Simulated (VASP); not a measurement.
Ru:

```
CELL_PARAMETERS angstrom
2.70580 0.00000 0.00000
-1.35290 2.34329 0.00000
0.00000 0.00000 4.28190
ATOMIC_POSITIONS crystal
Ru 0.33333 0.66667 0.25000
Ru 0.66667 0.33333 0.75000
```

Base run:

```yaml
Program: VASP 6.6.1
Functional: LDA
Potentials_or_basis: VASP PAW LDA potentials, release 64 (Ru_pv)
Cutoff: 500 eV
k_mesh: 14 × 14 × 8
Occupations: fermi-dirac, width 0.03 eV
Spin: no spin polarisation
```

Its results: band gap on the k mesh zero (bands 14 and 15 overlap by 3.15 eV); pressure -11.4 GPa.

**Question.** The run is repeated on the same cell with these changes: cutoff from 500 eV to 400 eV; further incar settings from ALGO = Normal; EDIFF = 1e-06; NBANDS = 21 to ALGO = Normal; EDIFF = 1e-08; NBANDS = 21. What comes out?

**Answer.** Band gap on the k mesh zero (bands 14 and 15 overlap by 3.15 eV); pressure -12.3 GPa.

Caveats: the cell stands under tension.

Timing: of two timed runs behind this (inputs of 2 atoms), the shorter took 30 s of wall time and the longer 36 s, on one MPI rank of Intel Xeon Platinum 8259CL (Skylake/Cascade Lake). Of these: LDA single point, 36 s. The hosts were shared, so the times are rough.
